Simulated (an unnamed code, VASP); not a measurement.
**SiC: VASP beside the unnamed code**

```
Si C
1.0
     3.09500    0.00000    0.00000
    -1.54750    2.68035    0.00000
     0.00000    0.00000   15.18644
Si C
6 6
Direct
  0.00000 0.00000 0.12504
  0.00000 0.00000 0.62504
  0.33333 0.66667 0.29182
  0.66667 0.33333 0.79182
  0.33333 0.66667 0.95831
  0.66667 0.33333 0.45831
  0.00000 0.00000 0.99969
  0.00000 0.00000 0.49969
  0.33333 0.66667 0.16683
  0.66667 0.33333 0.66683
  0.33333 0.66667 0.83332
  0.66667 0.33333 0.33332
```

Alike in both runs: task single point; functional PBE; k mesh 12 × 12 × 2; occupations gaussian, width 0.02 eV; no spin polarisation.

|  | VASP | unnamed code |
| --- | --- | --- |
| version | VASP 6.6.1 | unnamed code |
| potentials or method | VASP PAW PBE potentials, release 64 (Si, C) | scalar-relativistic, plane waves, PAW |
| plane-wave cutoff (eV) | 600 | 420 |
| valence electrons in the cell | 48 | 48 |

```tsv
	VASP	unnamed code	unnamed code less VASP
gap on the k mesh at the Fermi level (eV)	2.03	2.03	+0.001
least direct gap on the mesh (eV)	3.13	3.13	+0.002
```

With one functional, cell and mesh, what is left measures potentials, basis and numerics.

Time and hardware:

|  | VASP | unnamed code |
| --- | --- | --- |
| wall time | not given | 185 s |
| run on | 1 core | 4 threads |
| processor | virtual AMD Turin | Arm Neoverse V1 |
| launch command | `mpirun -np 1 vasp_std > vasp.out` | `dft run input.yaml --threads 4 --pin off --max-ram 10240MiB --backend cpu --events-out ev --progress --plain --runs-dir out` |

Each time is that of a single run on a shared host, so it is rough. A time includes anything else that the run computed. The unnamed code was a development build. These times show the scale of the cost.
